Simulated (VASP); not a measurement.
# Zn16Se15 (a cell with a defect) in VASP: notebook

Zn16Se15 (a cell with a defect) is run at these levels: PBE; tasks: single point.

Program: VASP 6.6.1. These are calculated values, not measurements. Logs are shortened: lines on timing, memory, paths and dates and some standing lists are left out, and cuts for length are marked.

### 1 The cell of the first run

The cell holds a defect, 31 atoms: a = 9.812 Å, b = 9.812 Å, c = 9.812 Å, α = 109.47°, β = 109.47°, γ = 109.47°.

### 2 Single point, PBE

The input, INCAR:

```
PREC = Accurate
ENCUT = 400
EDIFF = 1E-6
ISMEAR = -1
SIGMA = 0.01
LREAL = Auto
LASPH = T
NELM = 120
ALGO = Normal
ISIF = 2
LWAVE = F
LCHARG = F
GGA = PE
NBANDS = 162
GGA_COMPAT = F
```

The input, KPOINTS:

```
Automatic mesh
0
Gamma
  1 1 1
```

The input, POSCAR:

```
Zn16Se15
1.0
   -5.6648850000      5.6648850000     -5.6648850000
    5.6648850000      5.6648850000      5.6648850000
    5.6648850000     -5.6648850000     -5.6648850000
Zn Se
16 15
Direct
    0.0007962209     -0.0254284950      0.0309098949
   -0.0157082624      0.2438757362      0.7614356690
   -0.0156644839      0.5111001371      0.4939263551
    0.0008230529      0.7801565257      0.2245185030
    0.2452813252     -0.0051731853      0.7340014846
    0.2375199143      0.2862988393      0.5370590930
    0.2452296913      0.4833766264      0.2453721479
    0.2456780676      0.7324042765     -0.0172757258
    0.4814437539     -0.0137622388      0.4751556298
    0.4811601648      0.2252116327      0.2369811567
    0.5096437086      0.5057999412      0.0164588513
    0.5095279957      0.7660190807      0.7557555890
    0.7770219519     -0.0000394536      0.2499638563
    0.7511681173      0.2558890428      0.0062954500
    0.7063116021      0.4634781642      0.7136315212
    0.7516947829      0.7562405945      0.5064470859
    0.4028074709      0.1914871176      0.4418609557
   -0.0078046598      0.2247193897      0.0109709200
   -0.0233772619      0.4851997878      0.7353843017
   -0.0075521392      0.7606253260      0.4749460933
    0.2372208792     -0.0219511958     -0.0208793294
    0.2430247039      0.2566960318      0.7693567478
    0.2429544466      0.5184265877      0.5070480689
    0.2373651010      0.7286795760      0.2283770986
    0.5034879790      0.0094732726      0.7422975930
    0.5036047510      0.4924460073      0.2599900969
    0.5125657449      0.7536604009      0.0038472979
    0.7458635083      0.0005681492      0.4938556564
    0.7455709163      0.2436929435      0.2507415420
    0.7483731797      0.5008592407     -0.0090933885
    0.7484486446      0.7408099194      0.7511821511
```

Potentials or basis: VASP PAW PBE potentials, release 64 (Zn, Se).

Launch:

```
$ cat potpaw_PBE.64/Zn/POTCAR potpaw_PBE.64/Se/POTCAR > POTCAR
$ mpirun -np 1 vasp_gam > vasp.out
```

OUTCAR:

```text
PREC = Accurate
   ENCUT = 400
   EDIFF = 1E-6
   ISMEAR = -1
   LREAL = Auto
   LASPH = T
   NELM = 120
   ISIF = 2
   GGA = PE

 ion  position               nearest neighbor table
   1  0.001  0.975  0.031-  21 2.53  31 2.53  18 2.55
   2  0.984  0.244  0.761-  28 2.46  22 2.47  19 2.49  18 2.50
   3  0.984  0.511  0.494-  29 2.46  23 2.47  19 2.49  20 2.49
   4  0.001  0.780  0.225-  24 2.53  30 2.53  20 2.55
   5  0.245  0.995  0.734-  20 2.45  25 2.46  22 2.48  21 2.49
   6  0.238  0.286  0.537-  22 2.38  23 2.38  17 2.41
   7  0.245  0.483  0.245-  18 2.45  26 2.46  23 2.48  24 2.49
   8  0.246  0.732  0.983-  24 2.45  21 2.45  27 2.49  19 2.51
   9  0.481  0.986  0.475-  24 2.45  17 2.46  25 2.48  28 2.49
  10  0.481  0.225  0.237-  21 2.45  17 2.46  26 2.48  29 2.49
  11  0.510  0.506  0.016-  30 2.45  26 2.46  27 2.47  22 2.50
  12  0.510  0.766  0.756-  31 2.45  25 2.45  27 2.47  23 2.50
  13  0.777  1.000  0.250-  27 2.48  29 2.51  28 2.51
  14  0.751  0.256  0.006-  29 2.46  30 2.47  18 2.47  25 2.48
  15  0.706  0.463  0.714-  31 2.49  30 2.49  19 2.52  17 2.79
  16  0.752  0.756  0.506-  28 2.46  31 2.47  20 2.47  26 2.48
  17  0.403  0.191  0.442-   6 2.41  10 2.46   9 2.46  15 2.79
  18  0.992  0.225  0.011-   7 2.45  14 2.47   2 2.50   1 2.55
  19  0.977  0.485  0.735-   2 2.49   3 2.49   8 2.51  15 2.52
[... 10 lines left out ...]
  30  0.748  0.501  0.991-  11 2.45  14 2.47  15 2.49   4 2.53
  31  0.748  0.741  0.751-  12 2.45  16 2.47  15 2.49   1 2.53

  LATTYP: Found a body centered cubic cell.
 ALAT       =    11.3297700000

  Lattice vectors:

 A1 = (  -5.6648850000,   5.6648850000,  -5.6648850000)
 A2 = (   5.6648850000,   5.6648850000,   5.6648850000)
 A3 = (   5.6648850000,  -5.6648850000,  -5.6648850000)

Analysis of symmetry for initial positions (statically):
=====================================================================
 Subroutine PRICEL returns:
 Original cell was already a primitive cell.

 Routine SETGRP: Setting up the symmetry group for a
 body centered cubic supercell.

 Subroutine GETGRP returns: Found  1 space group operations
 (whereof  1 operations were pure point group operations)
 out of a pool of 48 trial point group operations.

The static configuration has the point symmetry C_1 .

Analysis of symmetry for dynamics (positions and initial velocities):
=====================================================================
 Subroutine PRICEL returns:
 Original cell was already a primitive cell.

 Routine SETGRP: Setting up the symmetry group for a
 body centered cubic supercell.

 Subroutine GETGRP returns: Found  1 space group operations
 (whereof  1 operations were pure point group operations)
 out of a pool of 48 trial point group operations.

The dynamic configuration has the point symmetry C_1 .

 Subroutine INISYM returns: Found  1 space group operations
 (whereof  1 operations are pure point group operations),
 and found     1 'primitive' translations

----------------------------------------------------------------------------------------

                                     Primitive cell

  volume of cell :     727.1655

  direct lattice vectors                    reciprocal lattice vectors
    -5.664885000  5.664885000 -5.664885000     0.000000000  0.088263045 -0.088263045
     5.664885000  5.664885000  5.664885000     0.088263045  0.088263045  0.000000000
     5.664885000 -5.664885000 -5.664885000     0.088263045  0.000000000 -0.088263045

  length of vectors
     9.811868639  9.811868639  9.811868639     0.124822795  0.124822795  0.124822795

  position of ions in fractional coordinates (direct lattice)
     0.000796221  0.974571505  0.030909895
     0.984291738  0.243875736  0.761435669
     0.984335516  0.511100137  0.493926355
     0.000823053  0.780156526  0.224518503
     0.245281325  0.994826815  0.734001485
     0.237519914  0.286298839  0.537059093
[... 23 lines left out ...]
     0.748373180  0.500859241  0.990906612
     0.748448645  0.740809919  0.751182151

  ion indices of the primitive-cell ions
   primitive index   ion index
                 1           1
                 2           2
                 3           3
                 4           4
                 5           5
                 6           6
[... 23 lines left out ...]
                30          30
                31          31

----------------------------------------------------------------------------------------

 KPOINTS: Automatic mesh

Automatic generation of k-mesh.
 Grid dimensions read from file:
 generate k-points for:    1    1    1

 Generating k-lattice:

  Cartesian coordinates                     Fractional coordinates (reciprocal lattice)
     0.000000000  0.088263045 -0.088263045     1.000000000  0.000000000  0.000000000
     0.088263045  0.088263045  0.000000000     0.000000000  1.000000000  0.000000000
     0.088263045  0.000000000 -0.088263045     0.000000000  0.000000000  1.000000000

  Length of vectors
     0.124822795  0.124822795  0.124822795

  Shift w.r.t. Gamma in fractional coordinates (k-lattice)
     0.000000000  0.000000000  0.000000000

 Subroutine IBZKPT returns following result:
 ===========================================

 Found      1 irreducible k-points:

 Following reciprocal coordinates:
            Coordinates               Weight
  0.000000  0.000000  0.000000      1.000000
   k-points           NKPTS =      1   k-points in BZ     NKDIM =      1   number of bands    NBANDS=    162
   number of dos      NEDOS =    301   number of ions     NIONS =     31
   total plane-waves  NPLWV = 262144
   dimension x,y,z NGX =    64 NGY =   64 NGZ =   64
   dimension x,y,z NGXF=   128 NGYF=  128 NGZF=  128
   ions per type =              16  15
   NGX,Y,Z   is equivalent  to a cutoff of  10.84, 10.84, 10.84 a.u.
   NGXF,Y,Z  is equivalent  to a cutoff of  21.69, 21.69, 21.69 a.u.
 SYSTEM =  unknown system
   PREC   = accura    normal or accurate (medium, high low for compatibility)
   ISTART =      0    job   : 0-new  1-cont  2-samecut
   ICHARG =      2    charge: 1-file 2-atom 10-const
   ISPIN  =      1    spin polarized calculation?
   LNONCOLLINEAR =      F non collinear calculations
   LSORBIT =      F    spin-orbit coupling
   LASPH  =      T    aspherical Exc in radial PAW
   ENCUT  =  400.0 eV  29.40 Ry    5.42 a.u.  16.00 16.00 16.00*2*pi/ulx,y,z
   NELM   =    120;   NELMIN=  2; NELMDL= -5     # of ELM steps
   EDIFF  = 0.1E-05   stopping-criterion for ELM
   LREAL  =      T    real-space projection
   EDIFFG = 0.1E-04   stopping-criterion for IOM
   NSW    =      0    number of steps for IOM
   IBRION =     -1    ionic relax: 0-MD 1-quasi-New 2-CG
   NFREE  =      0    steps in history (QN), initial steepest desc. (CG)
   ISIF   =      2    stress and relaxation
   ISYM   =      2    0-nonsym 1-usesym 2-fastsym
   POTIM  = 0.5000    time-step for ionic-motion
   TEBEG  =    0.0;   TEEND  =   0.0 temperature during run
   PSTRESS=    0.0 pullay stress
   NELECT =     282.0000    total number of electrons
   NUPDOWN=      -1.0000    fix difference up-down
   EMIN   =  10.00;   EMAX   =-10.00  energy-range for DOS
   EFERMI =   0.00;   METHOD = LEGACY
   ISMEAR =    -1;   SIGMA  =   0.01  broadening in eV -4-tet -1-fermi 0-gaus
   EFERMI_NEDOS =   21; number of points for ismear=-14 and -15
   IALGO  =     38    algorithm
   IMIX   =      4    mixing-type and parameters
     AMIX     =   0.40;   BMIX     =  1.00
     AMIX_MAG =   1.60;   BMIX_MAG =  1.00
  volume/ion in A,a.u.               =      23.46       158.30
  Fermi-wavevector in a.u.,A,eV,Ry     =   1.193842  2.256034 19.391815  1.425258
  Thomas-Fermi vector in A             =   2.329846
   LORBIT       =      0    0 simple, 1 ext, 2 COOP (PROOUT), +10 PAW based schemes
   GGA     = PE    functional components
   LHFCALC =     F    Hartree Fock is set to
   AEXX    =    0.0000 exact exchange contribution
   IVDW    =     0    specifies the selected vdW correction
   LEPSILON=     F    determine dielectric tensor
   LRPA    =     F    only Hartree local field effects (RPA)
 non-spin polarized calculation
  energy-cutoff  :      400.00
  volume of cell :      727.17
 maximum number of plane-waves:      6558
 NGX is ok and might be reduce to    64
   NGX = 31   NGY = 31   NGZ = 31

 number of electron     281.9999970 magnetization

 Free energy of the ion-electron system (eV)
  ---------------------------------------------------
  ext. energy  EPLUGINS =         0.00000000
  ---------------------------------------------------
  free energy    TOTEN  =       -88.29376055 eV

  energy without entropy =      -88.29376055  energy(sigma->0) =      -88.29376055

 E-fermi :   1.6319     XC(G=0):  -9.2090

 val. band max:        1.3841374357   @ k =   0.0000   0.0000   0.0000
 cond. band min:       3.3022075592   @ k =   0.0000   0.0000   0.0000
 fundamental gap:      1.9180701235
 Fermi energy:         1.6318512782

 k-point     1 :       0.0000    0.0000    0.0000
  band No.  band energies     occupation
      1     -11.7437      2.00000
      2     -11.1530      2.00000
      3     -11.1397      2.00000
      4     -11.0678      2.00000
      5     -11.0272      2.00000
      6     -11.0140      2.00000
[... 145 lines left out ...]
    152       5.2168      0.00000
    153       5.3765      0.00000
 [bands above 153 left out]

------------------------ aborting loop because EDIFF is reached ----------------------------------------

  FORCE on cell =-STRESS in cart. coord.  units (eV):
  Direction    XX          YY          ZZ          XY          YZ          ZX
  --------------------------------------------------------------------------------------
  -------------------------------------------------------------------------------------
  Total        5.8905370      2.3251839      2.3348392      0.7415071     -0.2010943     -0.7573416
  in kB       12.9787296      5.1231208      5.1443945      1.6337764     -0.4430747     -1.6686648
  external PRESSURE =       7.7487483 kB  Pullay stress =       0.0000000 kB

 VOLUME and BASIS-vectors are now :
 -----------------------------------------------------------------------------
  energy-cutoff  :      400.00
  volume of cell :      727.17
      direct lattice vectors                 reciprocal lattice vectors
    -5.664885000  5.664885000 -5.664885000     0.000000000  0.088263045 -0.088263045
     5.664885000  5.664885000  5.664885000     0.088263045  0.088263045  0.000000000
     5.664885000 -5.664885000 -5.664885000     0.088263045  0.000000000 -0.088263045

 POSITION                                       TOTAL-FORCE (eV/Angst)
 -----------------------------------------------------------------------------------
      5.69143      5.35024      5.34122         0.080584     -0.221191     -0.026971
      0.11907      2.64398     -8.50782         0.005845      0.005408      0.014149
      0.11721      5.67344     -5.47886         0.004387     -0.018925     -0.009892
      5.68671      3.15229      3.14296         0.086304      0.030071      0.218185
      8.40412      2.86704      0.08806         0.038783     -0.065969     -0.011908
      3.31871     -0.07501     -2.76605        -0.116516     -0.043971      0.047043
[... 23 lines left out ...]
      4.21123      1.46339     -7.01551        -0.044105     -0.025176      0.041053
      4.21209      4.18112     -4.29863        -0.043599     -0.039820      0.023781
 -----------------------------------------------------------------------------------
    total drift:                                0.041327      0.007268      0.000364

  FREE ENERGIE OF THE ION-ELECTRON SYSTEM (eV)
  ---------------------------------------------------
  free  energy   TOTEN  =       -88.2937605475 eV

  energy  without entropy=      -88.2937605475  energy(sigma->0) =      -88.29376055
```

Wall time 3.3 min (1 thread of Intel Xeon (Emerald Rapids), shared host); peak memory 0.53 GiB.

Results:

```yaml
Free_energy: -88.2938 eV
Pressure: 0.8 GPa
Largest_force: 1.068 eV/Å
Band_gap_on_the_k_mesh: 1.92 eV
```

Forces on the atoms (eV/Å):
```
Zn   0.081 -0.221 -0.027
Zn   0.006  0.005  0.014
Zn   0.004 -0.019 -0.010
Zn   0.086  0.030  0.218
Zn   0.039 -0.066 -0.012
Zn  -0.117 -0.044  0.047
Zn   0.041  0.018  0.072
Zn   0.031 -0.018  0.020
Zn  -0.040 -0.110 -0.147
Zn  -0.054  0.159  0.118
Zn  -0.053  0.018  0.049
Zn  -0.050 -0.052 -0.020
Zn  -0.066  0.046 -0.048
Zn  -0.024  0.024 -0.007
Zn  -0.095 -0.154  0.154
Zn  -0.024  0.008 -0.018
Se   0.266  0.726 -0.737
Se  -0.017 -0.028 -0.015
Se   0.012 -0.033  0.034
Se  -0.017  0.018  0.025
Se   0.072 -0.087  0.030
Se  -0.040 -0.029  0.028
Se  -0.033 -0.029  0.031
Se   0.065 -0.038  0.087
Se   0.024 -0.094 -0.057
Se   0.013  0.052  0.087
Se   0.040 -0.009  0.012
Se  -0.035  0.013  0.014
Se  -0.027 -0.020 -0.010
Se  -0.044 -0.025  0.041
Se  -0.044 -0.040  0.024
```

Caveat: the k points lie up to 0.78 Å⁻¹ apart.

### 3 Single point, PBE

The input, INCAR:

```
  PREC = Accurate
  ENCUT = 400
  EDIFF = 1E-6
  ISMEAR = -1
  SIGMA = 0.01
  LREAL = Auto
  LASPH = T
  NELM = 120
  ALGO = Normal
  ISIF = 2
  LWAVE = F
  LCHARG = F
  GGA = PE
  NBANDS = 162
  NELECT = 280.0
  GGA_COMPAT = F
```

The input, KPOINTS:

```
regular mesh
0
Gamma
  1 1 1
```

The input, POSCAR:

```
Zn16Se15
1.0
   -5.6648850000      5.6648850000     -5.6648850000
    5.6648850000      5.6648850000      5.6648850000
    5.6648850000     -5.6648850000     -5.6648850000
Zn Se
16 15
Direct
    0.0200138220      0.0067728648      0.0126298239
   -0.0016461058      0.2544674782      0.7655412246
   -0.0037838367      0.5134301932      0.5041119105
    0.0172653990      0.7576516558      0.2534065564
    0.2453303995      0.0032843562      0.7289948516
    0.2101864380      0.2743732662      0.5214720158
    0.2449670205      0.4834410584      0.2522919706
    0.2525767072      0.7368739171     -0.0160529296
    0.4951029897     -0.0601953967      0.4793725733
    0.4898493085      0.2287150578      0.1924089368
    0.5056682528      0.5089558747      0.0232149461
    0.5068756029      0.7726538138      0.7599098658
    0.7336552287      0.0037585935      0.2532604810
    0.7528650626      0.2541415227     -0.0018682639
    0.7963399963      0.5593774631      0.8089368981
    0.7546295291      0.7474801342      0.5059365724
    0.1308342535      0.0355910138      0.2866070538
   -0.0037930161      0.2422161262      0.0056745194
   -0.0138263177      0.4921954285      0.7427836576
   -0.0038273504      0.7538296894      0.4908143766
    0.2458356171     -0.0210118122     -0.0310862445
    0.2529697425      0.2663352389      0.7701386701
    0.2523981511      0.5230680764      0.5152385265
    0.2478314211      0.7231635770      0.2278604067
    0.5020444369      0.0149473467      0.7396243701
    0.5014269486      0.4908600086      0.2666097370
    0.5130370696      0.7531756602      0.0035348467
    0.7618443269      0.0007114001      0.5034973349
    0.7569449336      0.2530724807      0.2509894729
    0.7530458253      0.5090970073      0.0148841503
    0.7561194093      0.7680010274      0.7623245662
```

Potentials or basis: VASP PAW PBE potentials, release 64 (Zn, Se).

Launch:

```
$ cat potpaw_PBE.64/Zn/POTCAR potpaw_PBE.64/Se/POTCAR > POTCAR
$ mpirun -np 1 vasp_gam > vasp.out
```

Wall time 2.2 min (1 thread of Intel Xeon 8481C, shared host); peak memory 0.53 GiB.

The run converged. Its results:

* Free energy: -91.8902 eV
* Largest force: 0.167 eV/Å

Forces in eV/Å, atoms in the order of the input:
```
Zn   0.015 -0.023  0.034
Zn  -0.006  0.018  0.004
Zn  -0.004  0.007 -0.020
Zn   0.056  0.025  0.034
Zn   0.000 -0.017 -0.017
Zn   0.006 -0.058  0.032
Zn   0.000  0.005  0.008
Zn   0.022 -0.009 -0.016
Zn  -0.011  0.002 -0.026
Zn  -0.054  0.088  0.009
Zn  -0.004  0.010  0.004
Zn  -0.002 -0.005  0.002
Zn  -0.051  0.034 -0.042
Zn  -0.002  0.016  0.006
Zn   0.001 -0.005 -0.002
Zn  -0.003  0.003 -0.012
Se   0.033 -0.133  0.096
Se  -0.014  0.013  0.014
Se   0.011  0.005 -0.005
Se   0.004 -0.013 -0.011
Se   0.009 -0.027 -0.006
Se   0.009 -0.006 -0.025
Se  -0.008  0.016 -0.005
Se   0.006 -0.010  0.003
Se   0.011 -0.002 -0.006
Se   0.007  0.003  0.005
Se   0.006 -0.002  0.002
Se  -0.005  0.010 -0.015
Se  -0.044  0.047 -0.043
Se   0.019  0.007 -0.023
Se  -0.006 -0.001  0.021
```

Levels at points of the mesh, in eV from the Fermi level:
```csv
k point,band 137,band 138,band 139,band 140,band 141,band 142,band 143,band 144
"(0.00, 0.00, 0.00)",-0.85,-0.48,-0.40,-0.26,0.86,2.10,2.74,2.95
```

Caveat: the k points lie up to 0.78 Å⁻¹ apart; the cell carries a net charge on a neutralising background, which shifts energy and pressure; the cell is charged against a uniform background, so pressure and absolute levels hang on convention.
